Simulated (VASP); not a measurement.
Write the native input for VASP 6.6.1 that does the following.

- Task: single point
- Functional: PBE
- Potentials or basis: VASP PAW PBE potentials, release 64 (Ga_d, Si, Te)
- Cutoff: 500 eV
- k mesh: 3 × 3 × 3
- Occupations: fermi-dirac, width 0.1 eV
- Spin: no spin polarisation
- Dipole correction: no
- Further INCAR settings: ALGO = Normal; EDIFF = 1e-06; NBANDS = 26

The structure of GaSiTe3 lies in POSCAR:

```
GaSiTe3
1.0
    3.4282730000      5.9379420000      0.0000000000
   -3.4282730000      5.9379420000      0.0000000000
    0.0000000000      0.0000000000      6.9140000000
Ga Si Te
1 1 3
Direct
    0.3333000000      0.3334000000      0.4999000000
    0.0000000000      0.0000000000      0.3382000000
    0.0000000000      0.6601000000      0.2340300000
    0.3399000000      0.0000000000      0.2340300000
    0.6601000000      0.3399000000      0.2340300000
```

The input as run:

INCAR

```
  PREC = Accurate
  ENCUT = 500
  EDIFF = 1E-6
  ISMEAR = -1
  SIGMA = 0.1
  LREAL = F
  LASPH = T
  NELM = 120
  ALGO = Normal
  ISIF = 2
  LWAVE = F
  LCHARG = F
  GGA = PE
  NBANDS = 26
  GGA_COMPAT = F
```

KPOINTS

```
Automatic mesh
0
Gamma
  3 3 3
```

Potentials or basis: VASP PAW PBE potentials, release 64 (Ga_d, Si, Te).

The run is started by

```bash
$ cat potpaw_PBE.64/Ga_d/POTCAR potpaw_PBE.64/Si/POTCAR potpaw_PBE.64/Te/POTCAR > POTCAR
$ mpirun -np 1 vasp_std > vasp.out
```

Results of the run:

The pressure is 0.3 GPa. The largest force is 0.789 eV/Å.

It took 100 s on 1 thread of Intel(R) Xeon(R) Platinum 8488C (Sapphire Rapids) (shared host), peak memory 0.39 GiB.
